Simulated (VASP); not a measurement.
The system is Rb2NaPt.

```
Rb Na Pt
1.0
    -3.06468    3.06468    3.63785
     3.06468   -3.06468    3.63785
     3.06468    3.06468   -3.63785
Rb Na Pt
2 1 1
Cartesian
  0.0000 3.0647 0.0000
  3.0647 0.0000 0.0000
  0.0000 0.0000 3.6378
  0.0000 0.0000 0.0000
```

The cell was generated, and may not be a known phase.

| Quantity | Value |
| --- | --- |
| Program | VASP 6.6.1 |
| Task | relaxation of cell and atoms |
| Functional | PBE |
| Potentials or basis | VASP PAW PBE potentials, release 64 (Rb_sv, Na_sv, Pt_sv_GW) |
| Cutoff | 1130 eV |
| k mesh | 4 × 4 × 4 |
| Occupations | gaussian, width 0.1 eV |
| Spin | no spin polarisation |

At the start: pressure 2.9 GPa; volume 34.17 Å³/atom.

**Question.** How do energy, volume and symmetry change on relaxing?

**Answer.** Over 12 steps the energy falls by 152.1 meV/atom and the volume is 37.60 Å³/atom (+10.0 %); space group I4/mmm (No. 139, to 0.1 Å) before and after.

Step by step:
```csv
step,energy change (eV),largest force (eV/Å),pressure (GPa),volume (Å³)
1,0.0000,0.0000,2.88,136.67
2,-0.4611,0.0000,0.51,148.77
3,-0.5680,0.0000,-0.37,156.74
4,-0.5761,0.0000,-0.62,159.15
5,-0.5765,0.0000,-0.65,159.59
6,-0.5972,0.0000,-0.39,155.75
7,-0.6051,0.0000,-0.30,153.17
8,-0.6021,0.0000,0.14,148.04
9,-0.6073,0.0000,-0.10,151.23
10,-0.6072,0.0000,-0.17,151.58
11,-0.6072,0.0000,-0.15,151.40
12,-0.6083,0.0000,-0.08,150.41
```

Final structure:
```
Rb Na Pt
1.0
    -3.38657    3.38657    3.27857
     3.38657   -3.38657    3.27857
     3.38657    3.38657   -3.27857
Rb Na Pt
2 1 1
Cartesian
  0.0000 3.3866 0.0000
  3.3866 0.0000 0.0000
  0.0000 0.0000 3.2786
  3.3866 -3.3866 3.2786
```

Time and hardware: the PBE cell relaxation behind this (4 atoms in its input) took 27 min (wall time) on one MPI rank of Intel Xeon Platinum 8488C (Sapphire Rapids). The command was `mpirun -np 1 vasp_std > vasp.out`. The host was shared, so the time is rough.
